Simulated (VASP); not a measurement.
# Se (P6_3/mmc) in VASP: single point with r2SCAN

Aim: the single point of Se with r2SCAN.

Everything below comes from runs of VASP 6.6.1. Logs are shortened: lines on timing, memory, paths and dates and some standing lists are left out, and cuts for length are marked.

### Step 1. The cell of the first run

It takes space group P6_3/mmc (No. 194, hexagonal). The conventional cell has a = 3.666 Å, b = 3.666 Å, c = 3.798 Å, α = 90.00°, β = 90.00°, γ = 120.00°. Se (site symmetry -6m2) has 14 Se at 2.84 to 3.80 Å within 3.8 Å.

This isn't the form of Se at room conditions, which is trigonal, of chains.

### Step 2. Single point, r2SCAN

POSCAR

```
Se
1.0
    3.6662085592      0.0000000000      0.0000000000
   -1.8331042796      3.1750297478      0.0000000000
    0.0000000000      0.0000000000      3.7982714248
Se
2
Direct
    0.3333333333      0.6666666667      0.2500000000
    0.6666666667      0.3333333333      0.7500000000
```

INCAR.step1

```
SYSTEM = Se
PREC     = Accurate       ! precision mode
ENCUT    = 520            ! plane-wave cutoff, eV
ISMEAR   = 0              ! smearing method
SIGMA    = 0.1            ! smearing width, eV
LREAL    = .FALSE.        ! projectors in reciprocal space
LASPH    = .TRUE.         ! aspherical terms in the spheres
NELM     = 60             ! most SCF steps
NBANDS   = 13             ! bands
GGA      = PE             ! functional
ALGO     = Normal         ! electronic algorithm
EDIFF    = 1E-4           ! SCF threshold, eV
LWAVE    = .TRUE.         ! write WAVECAR
LCHARG   = .FALSE.        ! write CHGCAR
```

INCAR.step2

```
SYSTEM = Se
PREC     = Accurate       ! precision mode
ENCUT    = 520            ! plane-wave cutoff, eV
EDIFF    = 1E-6           ! SCF threshold, eV
ISMEAR   = 0              ! smearing method
SIGMA    = 0.1            ! smearing width, eV
LREAL    = .FALSE.        ! projectors in reciprocal space
LASPH    = .TRUE.         ! aspherical terms in the spheres
NELM     = 60             ! most SCF steps
ALGO     = Normal         ! electronic algorithm
ISIF     = 2              ! what is computed and relaxed
LWAVE    = .FALSE.        ! write WAVECAR
LCHARG   = .FALSE.        ! write CHGCAR
METAGGA  = R2SCAN         ! meta-GGA
LMIXTAU  = .TRUE.       
NBANDS   = 13             ! bands
ISTART   = 1
```

KPOINTS

```
Automatic mesh
0
G
  18 18 14
  0 0 0
```

Potentials or basis: VASP PAW PBE potentials, release 64 (Se).

Command:

```console
cat potpaw_PBE.64/Se/POTCAR > POTCAR
cp INCAR.step1 INCAR
mpirun -np 1 vasp_std > vasp.out
cp INCAR.step2 INCAR
mpirun -np 1 vasp_std > vasp.out
```

OUTCAR:

```text
SYSTEM = Se
   PREC = Accurate
   ENCUT = 520
   EDIFF = 1E-6
   ISMEAR = 0
   LREAL = .FALSE.
   LASPH = .TRUE.
   NELM = 60
   ISIF = 2
   METAGGA = R2SCAN
   ISTART = 1

 ion  position               nearest neighbor table
   1  0.333  0.667  0.250-
   2  0.667  0.333  0.750-

  LATTYP: Found a hexagonal cell.
 ALAT       =     3.6662085592
 C/A-ratio  =     1.0360216457

  Lattice vectors:

 A1 = (   3.6662085592,   0.0000000000,   0.0000000000)
 A2 = (  -1.8331042796,   3.1750297478,   0.0000000000)
 A3 = (   0.0000000000,   0.0000000000,   3.7982714248)

Analysis of symmetry for initial positions (statically):
=====================================================================
 Subroutine PRICEL returns:
 Original cell was already a primitive cell.

 Routine SETGRP: Setting up the symmetry group for a
 hexagonal supercell.

 Subroutine GETGRP returns: Found 24 space group operations
 (whereof 12 operations were pure point group operations)
 out of a pool of 24 trial point group operations.

The static configuration has the point symmetry D_3d.
 The point group associated with its full space group is D_6h.

Analysis of symmetry for dynamics (positions and initial velocities):
=====================================================================
 Subroutine PRICEL returns:
 Original cell was already a primitive cell.

 Routine SETGRP: Setting up the symmetry group for a
 hexagonal supercell.

 Subroutine GETGRP returns: Found 24 space group operations
 (whereof 12 operations were pure point group operations)
 out of a pool of 24 trial point group operations.

The dynamic configuration has the point symmetry D_3d.
 The point group associated with its full space group is D_6h.

 Subroutine INISYM returns: Found 24 space group operations
 (whereof 12 operations are pure point group operations),
 and found     1 'primitive' translations

----------------------------------------------------------------------------------------

                                     Primitive cell

  volume of cell :      44.2131

  direct lattice vectors                    reciprocal lattice vectors
     3.666208559  0.000000000  0.000000000     0.272761351  0.157478839  0.000000000
    -1.833104280  3.175029748  0.000000000     0.000000000  0.314957679  0.000000000
     0.000000000  0.000000000  3.798271425     0.000000000  0.000000000  0.263277657

  length of vectors
     3.666208559  3.666208559  3.798271425     0.314957679  0.314957679  0.263277657

  position of ions in fractional coordinates (direct lattice)
     0.333333333  0.666666667  0.250000000
     0.666666667  0.333333333  0.750000000

  ion indices of the primitive-cell ions
   primitive index   ion index
                 1           1
                 2           2

----------------------------------------------------------------------------------------

 KPOINTS: Automatic mesh

Automatic generation of k-mesh.
 Grid dimensions read from file:
 generate k-points for:   18   18   14

 Generating k-lattice:

  Cartesian coordinates                     Fractional coordinates (reciprocal lattice)
     0.015153408  0.008748824  0.000000000     0.055555556  0.000000000  0.000000000
     0.000000000  0.017497649  0.000000000     0.000000000  0.055555556  0.000000000
     0.000000000  0.000000000  0.018805547     0.000000000  0.000000000  0.071428571

  Length of vectors
     0.017497649  0.017497649  0.018805547

  Shift w.r.t. Gamma in fractional coordinates (k-lattice)
     0.000000000  0.000000000  0.000000000

 Subroutine IBZKPT returns following result:
 ===========================================

 Found    296 irreducible k-points:

 Following reciprocal coordinates:
            Coordinates               Weight
  0.000000  0.000000  0.000000      1.000000
  0.055556  0.000000  0.000000      6.000000
  0.111111  0.000000  0.000000      6.000000
  0.166667  0.000000  0.000000      6.000000
  0.222222  0.000000  0.000000      6.000000
  0.277778  0.000000  0.000000      6.000000
[... 16 lines left out ...]
  0.333333  0.111111  0.000000     12.000000
  0.388889  0.111111  0.000000     12.000000
 [... further k-points ...]
   k-points           NKPTS =    296   k-points in BZ     NKDIM =    296   number of bands    NBANDS=     13
   number of dos      NEDOS =    301   number of ions     NIONS =      2
   total plane-waves  NPLWV =  21952
   dimension x,y,z NGX =    28 NGY =   28 NGZ =   28
   dimension x,y,z NGXF=    56 NGYF=   56 NGZF=   56
   ions per type =               2
   NGX,Y,Z   is equivalent  to a cutoff of  12.70, 12.70, 12.26 a.u.
   NGXF,Y,Z  is equivalent  to a cutoff of  25.39, 25.39, 24.51 a.u.
 SYSTEM =  Se
   PREC   = accura    normal or accurate (medium, high low for compatibility)
   ISTART =      1    job   : 0-new  1-cont  2-samecut
   ICHARG =      0    charge: 1-file 2-atom 10-const
   ISPIN  =      1    spin polarized calculation?
   LNONCOLLINEAR =      F non collinear calculations
   LSORBIT =      F    spin-orbit coupling
   LASPH  =      T    aspherical Exc in radial PAW
   ENCUT  =  520.0 eV  38.22 Ry    6.18 a.u.   6.82  6.82  7.06*2*pi/ulx,y,z
   NELM   =     60;   NELMIN=  2; NELMDL=  0     # of ELM steps
   EDIFF  = 0.1E-05   stopping-criterion for ELM
   LREAL  =      F    real-space projection
   EDIFFG = 0.1E-04   stopping-criterion for IOM
   NSW    =      0    number of steps for IOM
   IBRION =     -1    ionic relax: 0-MD 1-quasi-New 2-CG
   NFREE  =      0    steps in history (QN), initial steepest desc. (CG)
   ISIF   =      2    stress and relaxation
   ISYM   =      2    0-nonsym 1-usesym 2-fastsym
   POTIM  = 0.5000    time-step for ionic-motion
   TEBEG  =    0.0;   TEEND  =   0.0 temperature during run
   PSTRESS=    0.0 pullay stress
   NELECT =      12.0000    total number of electrons
   NUPDOWN=      -1.0000    fix difference up-down
   EMIN   =  10.00;   EMAX   =-10.00  energy-range for DOS
   EFERMI =   0.00;   METHOD = LEGACY
   ISMEAR =     0;   SIGMA  =   0.10  broadening in eV -4-tet -1-fermi 0-gaus
   EFERMI_NEDOS =   21; number of points for ismear=-14 and -15
   IALGO  =     38    algorithm
   IMIX   =      4    mixing-type and parameters
     AMIX     =   0.40;   BMIX     =  1.00
     AMIX_MAG =   1.60;   BMIX_MAG =  1.00
  volume/ion in A,a.u.               =      22.11       149.18
  Fermi-wavevector in a.u.,A,eV,Ry     =   1.059949  2.003013 15.286032  1.123492
  Thomas-Fermi vector in A             =   2.195313
   LORBIT       =      0    0 simple, 1 ext, 2 COOP (PROOUT), +10 PAW based schemes
   METAGGA = R2SCAN    functional components
   LHFCALC =     F    Hartree Fock is set to
   AEXX    =    0.0000 exact exchange contribution
   IVDW    =     0    specifies the selected vdW correction
   LEPSILON=     F    determine dielectric tensor
   LRPA    =     F    only Hartree local field effects (RPA)
 non-spin polarized calculation
 Gauss-broadening in eV      SIGMA  =   0.10
  energy-cutoff  :      520.00
  volume of cell :       44.21
 maximum number of plane-waves:      1208
 NGX is ok and might be reduce to    28

 number of electron      12.0000001 magnetization

 Free energy of the ion-electron system (eV)
  ---------------------------------------------------
  ext. energy  EPLUGINS =         0.00000000
  ---------------------------------------------------
  free energy    TOTEN  =       -27.70613853 eV

  energy without entropy =      -27.70066489  energy(sigma->0) =      -27.70340171

 E-fermi :   4.6124     XC(G=0): -10.5590

 val. band max:        4.6076728221   @ k =   0.3333   0.2778   0.1429
 cond. band min:       4.6166726199   @ k =   0.1667   0.0556   0.0714
 fundamental gap:      0.0089997977
 Fermi energy:         4.6123636719

 k-point     1 :       0.0000    0.0000    0.0000
  band No.  band energies     occupation
      1     -12.1390      2.00000
      2      -5.8664      2.00000
      3      -0.4213      2.00000
      4       2.0122      2.00000
      5       2.0122      2.00000
      6       5.4049      0.00000
      7       5.4049      0.00000
      8       8.1763      0.00000
      9       9.3329      0.00000
     10      12.5442      0.00000
     11      15.3105      0.00000
     12      15.3105      0.00000
     13      16.8816      0.00000

 k-point     2 :       0.0556    0.0000    0.0000
  band No.  band energies     occupation
      1     -12.1037      2.00000
      2      -5.9100      2.00000
      3      -0.3833      2.00000
      4       1.9179      2.00000
      5       1.9358      2.00000
      6       5.3318      0.00000
      7       5.4910      0.00000
      8       8.0546      0.00000
      9       9.4709      0.00000
     10      12.6944      0.00000
     11      15.1163      0.00000
     12      15.3160      0.00000
     13      16.7696      0.00000

 k-point     3 :       0.1111    0.0000    0.0000
  band No.  band energies     occupation
      1     -11.9983      2.00000
      2      -6.0420      2.00000
      3      -0.2698      2.00000
      4       1.6717      2.00000
      5       1.7357      2.00000
      6       5.1355      0.00000
      7       5.7157      0.00000
      8       7.7122      0.00000
      9       9.8540      0.00000
     10      12.9402      0.00000
     11      14.9009      0.00000
     12      15.3593      0.00000
     13      16.4888      0.00000

 k-point     4 :       0.1667    0.0000    0.0000
  band No.  band energies     occupation
      1     -11.8251      2.00000
      2      -6.2639      2.00000
      3      -0.0831      2.00000
      4       1.3534      2.00000
      5       1.4710      2.00000
      6       4.8725      0.00023
      7       6.0081      0.00000
      8       7.2039      0.00000
      9      10.3597      0.00000
     10      12.8534      0.00000
     11      15.3142      0.00000
     12      15.4993      0.00000
     13      16.1372      0.00000

 k-point     5 :       0.2222    0.0000    0.0000
  band No.  band energies     occupation
      1     -11.5882      2.00000
      2      -6.5729      2.00000
      3       0.1728      2.00000
      4       1.0373      2.00000
      5       1.1932      2.00000
      6       4.6023      1.11282
      7       6.3031      0.00000
      8       6.5913      0.00000
      9      10.6653      0.00000
     10      12.8052      0.00000
     11      15.7848      0.00000
     12      15.7926      0.00000
     13      16.1917      0.00000
[... 257 lines left out ...]
 k-point    22 :       0.2778    0.1111    0.0000
  band No.  band energies     occupation
      1     -10.8621      2.00000
      2      -7.4868      2.00000
      3      -0.1274      2.00000
      4       0.9631      2.00000
      5       1.2966      2.00000
      6       4.2903      1.99999
      7       5.1150      0.00000
      8       6.5357      0.00000
      9      10.4956      0.00000
     10      13.3906      0.00000
     11      13.9590      0.00000
     12      17.2430      0.00000
     13      17.3595      0.00000

 k-point    23 :       0.3333    0.1111    0.0000
  band No.  band energies     occupation
      1     -10.5084      2.00000
      2      -7.9139      2.00000
      3      -0.3937      2.00000
      4       1.3373      2.00000
      5       1.3506      2.00000
      6       4.0985      2.00000
      7       4.5249      1.78375
      8       6.6454      0.00000
      9      10.1098      0.00000
     10      13.6515      0.00000
     11      14.3293      0.00000
     12      17.2095      0.00000
     13      17.2653      0.00000

 k-point    24 :       0.3889    0.1111    0.0000
  band No.  band energies     occupation
      1     -10.1940      2.00000
      2      -8.2787      2.00000
      3      -0.5565      2.00000
      4       1.3793      2.00000
      5       1.6952      2.00000
      6       3.9675      2.00000
      7       4.0535      2.00000
      8       6.7070      0.00000
      9       9.8561      0.00000
     10      13.4649      0.00000
     11      15.3404      0.00000
     12      16.9563      0.00000
     13      17.1085      0.00000

 [... further k-points ...]
[... 5 lines left out ...]
  --------------------------------------------------------------------------------------
  -------------------------------------------------------------------------------------
  Total       -0.0228978     -0.0228978     -0.0346916      0.0000000      0.0000000      0.0000000
  in kB       -0.8297619     -0.8297619     -1.2571396      0.0000000      0.0000000      0.0000000
  external PRESSURE =      -0.9722211 kB  Pullay stress =       0.0000000 kB

 VOLUME and BASIS-vectors are now :
 -----------------------------------------------------------------------------
  energy-cutoff  :      520.00
  volume of cell :       44.21
      direct lattice vectors                 reciprocal lattice vectors
     3.666208559  0.000000000  0.000000000     0.272761351  0.157478839  0.000000000
    -1.833104280  3.175029748  0.000000000     0.000000000  0.314957679  0.000000000
     0.000000000  0.000000000  3.798271425     0.000000000  0.000000000  0.263277657

 POSITION                                       TOTAL-FORCE (eV/Angst)
 -----------------------------------------------------------------------------------
     -0.00000      2.11669      0.94957         0.000000     -0.000000      0.000000
      1.83310      1.05834      2.84870        -0.000000      0.000000      0.000000
 -----------------------------------------------------------------------------------
    total drift:                                0.000000     -0.000000      0.000000

  FREE ENERGIE OF THE ION-ELECTRON SYSTEM (eV)
  ---------------------------------------------------
  free  energy   TOTEN  =       -27.7061385344 eV

  energy  without entropy=      -27.7006648903  energy(sigma->0) =      -27.70340171
```

It took 12 min on 1 thread of Oxide Virtual Turin-like, shared host; peak memory 0.24 GiB.

What came out:

| Property | Result |
| --- | --- |
| Free energy | -27.7061 eV |
| Pressure | -0.1 GPa |
| Band gap on the k mesh | zero (bands 6 and 7 overlap by 2.34 eV) |

Levels at points of the mesh, in eV from the Fermi level:
```tsv
k point	band 3	band 4	band 5	band 6	band 7	band 8	band 9	band 10
(0.00, 0.00, 0.00)	-5.03	-2.60	-2.60	0.79	0.79	3.56	4.72	7.93
(0.50, 0.00, 0.00)	-4.28	-4.19	-2.89	-0.64	-0.63	2.37	4.63	10.26
(0.00, 0.00, 0.50)	-1.03	-1.03	-0.81	-0.81	-0.81	-0.81	8.59	8.59
(0.50, 0.00, 0.50)	-6.52	-6.52	-1.83	-1.83	1.27	1.27	9.51	9.51
```

Caveat: the PAW data sets were made with another functional, which shifts forces and pressure a little.
